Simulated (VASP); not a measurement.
# ZnSe (F-43m) in VASP: single point with PBE

Aim: the single point of ZnSe with PBE.

All numbers are computed with VASP 6.6.1; they aren't measurements. Logs are shortened: lines on timing, memory, paths and dates and some standing lists are left out, and cuts for length are marked.

## 1. The cell of the first run

Symmetry: F-43m, No. 216, cubic system. Conventional cell: a = 5.771 Å, b = 5.771 Å, c = 5.771 Å, α = 90.00°, β = 90.00°, γ = 90.00°. Zn (site symmetry -43m) has 4 Se at 2.50 Å within 3.3 Å. Se (site symmetry -43m) has 4 Zn at 2.50 Å within 3.3 Å.

## 2. Single point, PBE (24.02 Å³/atom)

INCAR reads:

```
SYSTEM = ZnSe
PREC     = Accurate       ! precision mode
ENCUT    = 500            ! plane-wave cutoff, eV
EDIFF    = 1E-6           ! SCF threshold, eV
ISMEAR   = 0              ! smearing method
SIGMA    = 0.01           ! smearing width, eV
LREAL    = .False.        ! projectors in reciprocal space
LASPH    = .True.         ! aspherical terms in the spheres
NELM     = 120            ! most SCF steps
ALGO     = Normal         ! electronic algorithm
ISIF     = 2              ! what is computed and relaxed
LWAVE    = .False.        ! write WAVECAR
LCHARG   = .False.        ! write CHGCAR
GGA      = PE             ! functional
NBANDS   = 16             ! bands
GGA_COMPAT= .False.
```

KPOINTS reads:

```
Automatic mesh
0
Gamma
  8 8 8
  0 0 0
```

POSCAR reads:

```
ZnSe
1.0
    0.0000000000      2.8854139982      2.8854139982
    2.8854139982      0.0000000000      2.8854139982
    2.8854139982      2.8854139982      0.0000000000
Zn Se
1 1
Direct
    0.0000000000      0.0000000000      0.0000000000
    0.2500000000      0.2500000000      0.2500000000
```

Potentials or basis: VASP PAW PBE potentials, release 64 (Zn, Se).

On the command line:

```sh
$ cat potpaw_PBE.64/Zn/POTCAR potpaw_PBE.64/Se/POTCAR > POTCAR
$ mpirun -np 1 vasp_std > vasp.out
```

OUTCAR:

```text
SYSTEM = ZnSe
   PREC = Accurate
   ENCUT = 500
   EDIFF = 1E-6
   ISMEAR = 0
   LREAL = .False.
   LASPH = .True.
   NELM = 120
   ISIF = 2
   GGA = PE

 ion  position               nearest neighbor table
   1  0.000  0.000  0.000-   2 2.50   2 2.50   2 2.50   2 2.50
   2  0.250  0.250  0.250-   1 2.50   1 2.50   1 2.50   1 2.50

  LATTYP: Found a face centered cubic cell.
 ALAT       =     5.7708279964

  Lattice vectors:

 A1 = (   0.0000000000,   2.8854139982,   2.8854139982)
 A2 = (   2.8854139982,   0.0000000000,   2.8854139982)
 A3 = (   2.8854139982,   2.8854139982,   0.0000000000)

Analysis of symmetry for initial positions (statically):
=====================================================================
 Subroutine PRICEL returns:
 Original cell was already a primitive cell.

 Routine SETGRP: Setting up the symmetry group for a
 face centered cubic supercell.

 Subroutine GETGRP returns: Found 24 space group operations
 (whereof 24 operations were pure point group operations)
 out of a pool of 48 trial point group operations.

The static configuration has the point symmetry T_d .

Analysis of symmetry for dynamics (positions and initial velocities):
=====================================================================
 Subroutine PRICEL returns:
 Original cell was already a primitive cell.

 Routine SETGRP: Setting up the symmetry group for a
 face centered cubic supercell.

 Subroutine GETGRP returns: Found 24 space group operations
 (whereof 24 operations were pure point group operations)
 out of a pool of 48 trial point group operations.

The dynamic configuration has the point symmetry T_d .

 Subroutine INISYM returns: Found 24 space group operations
 (whereof 24 operations are pure point group operations),
 and found     1 'primitive' translations

----------------------------------------------------------------------------------------

                                     Primitive cell

  volume of cell :      48.0457

  direct lattice vectors                    reciprocal lattice vectors
     0.000000000  2.885413998  2.885413998    -0.173285359  0.173285359  0.173285359
     2.885413998  0.000000000  2.885413998     0.173285359 -0.173285359  0.173285359
     2.885413998  2.885413998  0.000000000     0.173285359  0.173285359 -0.173285359

  length of vectors
     4.080591609  4.080591609  4.080591609     0.300139046  0.300139046  0.300139046

  position of ions in fractional coordinates (direct lattice)
[... 66 lines left out ...]
   ions per type =               1   1
   NGX,Y,Z   is equivalent  to a cutoff of  12.22, 12.22, 12.22 a.u.
   NGXF,Y,Z  is equivalent  to a cutoff of  24.44, 24.44, 24.44 a.u.
 SYSTEM =  ZnSe
   PREC   = accura    normal or accurate (medium, high low for compatibility)
   ISTART =      0    job   : 0-new  1-cont  2-samecut
   ICHARG =      2    charge: 1-file 2-atom 10-const
   ISPIN  =      1    spin polarized calculation?
   LNONCOLLINEAR =      F non collinear calculations
   LSORBIT =      F    spin-orbit coupling
   LASPH  =      T    aspherical Exc in radial PAW
   ENCUT  =  500.0 eV  36.75 Ry    6.06 a.u.   7.44  7.44  7.44*2*pi/ulx,y,z
   NELM   =    120;   NELMIN=  2; NELMDL= -5     # of ELM steps
   EDIFF  = 0.1E-05   stopping-criterion for ELM
   LREAL  =      F    real-space projection
[... 7 lines left out ...]
   TEBEG  =    0.0;   TEEND  =   0.0 temperature during run
   PSTRESS=    0.0 pullay stress
   NELECT =      18.0000    total number of electrons
   NUPDOWN=      -1.0000    fix difference up-down
   EMIN   =  10.00;   EMAX   =-10.00  energy-range for DOS
   EFERMI =   0.00;   METHOD = LEGACY
   ISMEAR =     0;   SIGMA  =   0.01  broadening in eV -4-tet -1-fermi 0-gaus
   EFERMI_NEDOS =   21; number of points for ismear=-14 and -15
   IALGO  =     38    algorithm
   IMIX   =      4    mixing-type and parameters
     AMIX     =   0.40;   BMIX     =  1.00
     AMIX_MAG =   1.60;   BMIX_MAG =  1.00
  volume/ion in A,a.u.               =      24.02       162.11
  Fermi-wavevector in a.u.,A,eV,Ry     =   1.180178  2.230213 18.950470  1.392820
  Thomas-Fermi vector in A             =   2.316475
   LORBIT       =      0    0 simple, 1 ext, 2 COOP (PROOUT), +10 PAW based schemes
   GGA     = PE    functional components
   LHFCALC =     F    Hartree Fock is set to
   AEXX    =    0.0000 exact exchange contribution
   IVDW    =     0    specifies the selected vdW correction
   LEPSILON=     F    determine dielectric tensor
   LRPA    =     F    only Hartree local field effects (RPA)
 non-spin polarized calculation
 Gauss-broadening in eV      SIGMA  =   0.01
  energy-cutoff  :      500.00
  volume of cell :       48.05
 maximum number of plane-waves:      1243
 NGX is ok and might be reduce to    30

 number of electron      18.0000007 magnetization

 Free energy of the ion-electron system (eV)
  ---------------------------------------------------
  ext. energy  EPLUGINS =         0.00000000
  ---------------------------------------------------
  free energy    TOTEN  =        -6.03026978 eV

  energy without entropy =       -6.03026978  energy(sigma->0) =       -6.03026978

 E-fermi :   1.2299     XC(G=0):  -9.0765

 val. band max:        1.1638837500   @ k =   0.0000   0.0000   0.0000
 cond. band min:       2.2402813431   @ k =   0.0000   0.0000   0.0000
 fundamental gap:      1.0763975931
 Fermi energy:         1.2298592533

 k-point     1 :       0.0000    0.0000    0.0000
  band No.  band energies     occupation
      1     -11.7630      2.00000
      2      -5.2001      2.00000
      3      -5.2001      2.00000
      4      -5.2001      2.00000
      5      -4.8776      2.00000
      6      -4.8776      2.00000
[... 433 lines left out ...]
      3      -5.0756      2.00000
      4      -4.9020      2.00000
      5      -4.8707      2.00000
      6      -4.6927      2.00000
[... 8 lines left out ...]
     15      13.7086      0.00000
     16      14.4880      0.00000

 [... further k-points ...]
[... 5 lines left out ...]
  --------------------------------------------------------------------------------------
  -------------------------------------------------------------------------------------
  Total       -0.2646221     -0.2646221     -0.2646221      0.0000000      0.0000000     -0.0000000
  in kB       -8.8243404     -8.8243404     -8.8243404      0.0000000      0.0000000     -0.0000000
  external PRESSURE =      -8.8243404 kB  Pullay stress =       0.0000000 kB

 VOLUME and BASIS-vectors are now :
 -----------------------------------------------------------------------------
  energy-cutoff  :      500.00
  volume of cell :       48.05
      direct lattice vectors                 reciprocal lattice vectors
     0.000000000  2.885413998  2.885413998    -0.173285359  0.173285359  0.173285359
     2.885413998  0.000000000  2.885413998     0.173285359 -0.173285359  0.173285359
     2.885413998  2.885413998  0.000000000     0.173285359  0.173285359 -0.173285359

 POSITION                                       TOTAL-FORCE (eV/Angst)
 -----------------------------------------------------------------------------------
      0.00000      0.00000      0.00000         0.000000     -0.000000     -0.000000
      1.44271      1.44271      1.44271        -0.000000      0.000000      0.000000
 -----------------------------------------------------------------------------------
    total drift:                               -0.000000     -0.000000     -0.000000

  FREE ENERGIE OF THE ION-ELECTRON SYSTEM (eV)
  ---------------------------------------------------
  free  energy   TOTEN  =        -6.0302697759 eV

  energy  without entropy=       -6.0302697759  energy(sigma->0) =       -6.03026978
```

stdout:

```text
POSCAR found type information on POSCAR ZnSe
 POSCAR found :  2 types and       2 ions
 scaLAPACK will be used
 LDA part: xc-table for (Slater+PW92), standard interpolation
 POSCAR, INCAR and KPOINTS ok, starting setup
 FFT: planning ... GRIDC
 FFT: planning ... GRID_SOFT
 FFT: planning ... GRID
 WAVECAR not read
 entering main loop
```

Run time: 26 s. Hardware: 1 thread of Intel Xeon 8481C, shared host; peak memory 0.18 GiB.

Results:

```yaml
Free_energy: -6.0303 eV
Pressure: -0.9 GPa
Band_gap_on_the_k_mesh: 1.08 eV
```

Levels at points of the mesh, in eV from the valence-band top:
```tsv
k point	band 5	band 6	band 7	band 8	band 9	band 10	band 11	band 12	band 13	band 14
(0.00, 0.00, 0.00)	-6.04	-6.04	0.00	0.00	0.00	1.08	5.81	5.81	5.81	9.72
(0.50, 0.00, 0.00)	-6.03	-5.90	-4.89	-0.79	-0.79	2.45	6.39	6.39	8.42	10.72
(0.50, 0.50, 0.00)	-6.00	-5.88	-4.52	-2.00	-2.00	3.10	3.45	10.36	10.88	10.88
```
